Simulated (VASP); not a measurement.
YHf2Ge3:

```
Y Hf Ge
1.0
     5.72230    0.00000    0.00000
    -2.86115    4.95566    0.00000
     0.00000    0.00000    4.49399
Y Hf Ge
1 2 3
Direct
  0.00000 0.00000 0.00000
  0.33333 0.66667 0.00000
  0.66667 0.33333 0.00000
  0.50000 0.00000 0.50000
  0.50000 0.50000 0.50000
  0.00000 0.50000 0.50000
```

The cell was generated, and may not be a known phase.

| Item | Value |
| --- | --- |
| Program | VASP 6.6.1 |
| Task | relaxation of cell and atoms |
| Functional | PBE |
| Potentials or basis | VASP PAW PBE potentials, release 64 (Y_sv, Hf_pv, Ge_d) |
| Cutoff | 600 eV |
| k mesh | 6 × 6 × 4 |
| Occupations | gaussian, width 0.1 eV |
| Spin | no spin polarisation |

At the start: pressure -0.0 GPa; volume 21.24 Å³/atom.

Where does the relaxation end?

Over 7 steps the energy falls by 5.7 meV/atom and the volume is 21.48 Å³/atom (+1.1 %); space group P6/mmm (No. 191, to 0.1 Å) before and after.

Step by step:
```csv
step,energy change (eV),largest force (eV/Å),pressure (GPa),volume (Å³)
1,0.0000,0.0000,-0.02,127.44
2,-0.0166,0.0000,0.36,127.37
3,-0.0272,0.0000,0.84,127.26
4,-0.0078,0.0000,1.99,126.92
5,-0.0286,0.0000,0.93,127.21
6,-0.0311,0.0000,-0.95,130.01
7,-0.0342,0.0000,-0.16,128.85
```

Final structure:
```cif
data_structure
_symmetry_space_group_name_H-M 'P 1'
_symmetry_Int_Tables_number 1
_cell_length_a 5.8425
_cell_length_b 5.8425
_cell_length_c 4.3588
_cell_angle_alpha 90.000
_cell_angle_beta 90.000
_cell_angle_gamma 120.000
_cell_volume 128.85
loop_
_atom_site_label
_atom_site_type_symbol
_atom_site_fract_x
_atom_site_fract_y
_atom_site_fract_z
_atom_site_occupancy
Y1 Y 0.00000 0.00000 0.00000 1
Hf1 Hf 0.33333 0.66667 0.00000 1
Hf2 Hf 0.66667 0.33333 0.00000 1
Ge1 Ge 0.50000 0.00000 0.50000 1
Ge2 Ge 0.50000 0.50000 0.50000 1
Ge3 Ge 0.00000 0.50000 0.50000 1
```

Caveat: an odd number of electrons without spin polarisation forces a metal; a magnetic or distorted state may lie lower.

Run time: the PBE cell relaxation behind this (6 atoms in its input) took 20 min on one MPI rank of Intel Xeon 8259CL. The command was `mpirun -np 1 vasp_std > vasp.out`. The host was shared, so the time is rough.
